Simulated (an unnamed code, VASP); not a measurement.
# Two plane-wave programs on CdSe

```
Cd Se
1.0
     4.13863    0.00000    0.00000
    -2.06932    3.58416    0.00000
     0.00000    0.00000    7.18148
Cd Se
2 2
Direct
  0.33333 0.66667 0.00721
  0.66667 0.33333 0.50721
  0.33333 0.66667 0.36879
  0.66667 0.33333 0.86879
```

Change from the starting cell: strained cell.

Alike in both runs: functional PBEsol; k mesh 9 × 9 × 4; occupations gaussian, width 0.02 eV; no spin polarisation.

The unnamed code relaxed the structure, and its values are those at the end. VASP's run is a single point on that final structure, the one shown.

|  | VASP | unnamed code |
| --- | --- | --- |
| version | VASP 6.6.1 | unnamed code |
| potentials or method | VASP PAW PBE potentials, release 64 (Cd, Se) | scalar-relativistic, plane waves, PAW |
| plane-wave cutoff (eV) | 500 | 420 |
| valence electrons in the cell | 36 | 72 |

```csv
,VASP,unnamed code,unnamed code less VASP
gap on the k mesh at the Fermi level (eV),0.47,0.47,-0.002
least direct gap on the mesh (eV),0.47,0.47,-0.002
pressure (GPa),3.4,3.0,-0.42
rms of the force components (eV/Å),0.003,0.000,-0.0034
```

VASP's potentials were made for PBE, not for PBEsol, and the unnamed code warns of the same on its side. With one functional, cell and mesh, what is left measures potentials, basis and numerics. VASP's potentials hold 36 valence electrons a cell and the unnamed code's 72, so a difference there can come from the potentials and not from the codes. The unnamed code's warnings: stress scf threshold loose.

Run times:

- unnamed code: 7.6 s of wall time on 4 threads of an Intel Xeon 6975P-C (Granite Rapids), started by `dft run input.yaml --threads 4 --pin off --max-ram 10240MiB --backend cpu --events-out ev --progress --plain --runs-dir out`.

Each time is that of a single run on a host shared with other jobs, which can slow it. The unnamed code's time covers its whole relaxation, of 4 steps. The unnamed code was a development build.
